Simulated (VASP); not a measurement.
Input of a VASP 6.6.1 run:

File INCAR:

```
  PREC = Accurate
  ENCUT = 1340
  EDIFF = 1E-6
  ISMEAR = 0
  SIGMA = 0.02
  LREAL = False
  LASPH = True
  NELM = 120
  ALGO = Normal
  ISIF = 2
  LWAVE = False
  LCHARG = False
  GGA = PS
  NBANDS = 28
  GGA_COMPAT = False
```

The input KPOINTS:

```
regular mesh
0
Gamma
  6 6 6
```

Contents of POSCAR:

```
BaZrO3
1.0
    4.1807186150      0.0000000000      0.0000000000
    0.0000000000      4.1807186150      0.0000000000
    0.0000000000      0.0000000000      4.1807186150
Ba Zr O
1 1 3
Direct
    0.0000000000      0.0000000000      0.0000000000
    0.5000000000      0.5000000000      0.5000000000
    0.5000000000      0.0000000000      0.5000000000
    0.5000000000      0.5000000000      0.0000000000
    0.0000000000      0.5000000000      0.5000000000
```

Potentials or basis: VASP PAW PBE potentials, release 64 (Ba_sv, Zr_sv, O_h).

Command:

```console
$ cat potpaw_PBE.64/Ba_sv/POTCAR potpaw_PBE.64/Zr_sv/POTCAR potpaw_PBE.64/O_h/POTCAR > POTCAR
$ mpirun -np 1 vasp_std > vasp.out
```

Problem. Predict the band gap on the k mesh.

Solution. 3.13 eV (least direct gap 3.34 eV).

Problem. Predict the pressure.

Solution. 1.0 GPa.

Caveat: the PAW data sets were made with another functional, which shifts forces and pressure a little; spin-orbit coupling is left out, which moves the levels of the heavy elements. A k mesh can miss the band edges.

The PBEsol single point behind this (5 atoms in its input) needed 2 min of wall time on one MPI rank of AMD EPYC 7R13 (Zen 3). The host was shared, so the time is rough.
